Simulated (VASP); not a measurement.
Set up this calculation in VASP 6.6.1, as the native input.

```
Task                   : single point
Functional             : PBE
Potentials or basis    : VASP PAW PBE potentials, release 64 (Ag)
Cutoff                 : 520 eV
k mesh                 : 24 × 24 × 24
Occupations            : gaussian, width 0.15 eV
Spin                   : no spin polarisation
Dipole correction      : no
Further INCAR settings : ALGO = Fast; EDIFF = 1e-07; NBANDS = 12
```

The structure of Ag lies in POSCAR:

```
Ag
1.0
    0.0000000000      2.2291153764      2.0735956990
    2.2291153764      0.0000000000      2.0735956990
    2.2291153764      2.2291153764      0.0000000000
Ag
1
Direct
    0.0000000000      0.0000000000      0.0000000000
```

This cell differs from its parent crystal: strain +0.0750 x Voigt [1, 1, 0, 0, 0, 0].

One way to write it, as run:

INCAR

```
SYSTEM = Ag
  PREC = Accurate
  ENCUT = 520
  EDIFF = 1E-7
  ISMEAR = 0
  SIGMA = 0.15
  LREAL = .False.
  LASPH = .True.
  NELM = 80
  ALGO = Fast
  ISIF = 2
  LWAVE = .False.
  LCHARG = .False.
  GGA = PE
  NBANDS = 12
```

KPOINTS

```
regular mesh
0
Gamma
  24 24 24
  0 0 0
```

Potentials or basis: VASP PAW PBE potentials, release 64 (Ag).

Run with:

```bash
$ cat potpaw_PBE.64/Ag/POTCAR > POTCAR
$ mpirun -np 1 vasp_std > vasp.out
```

Results of the run:

```yaml
Pressure: -8.6 GPa
Band_gap_on_the_k_mesh: zero (an odd number of electrons rules out a gap without spin polarisation)
```

Caveat: the cell differs from its parent crystal (strain +0.0750 x Voigt [1, 1, 0, 0, 0, 0]); the cell stands under tension.

It took 74 s on 1 thread of Intel(R) Xeon(R) 6975P-C (Granite Rapids), on a shared host, peak memory 0.36 GiB.
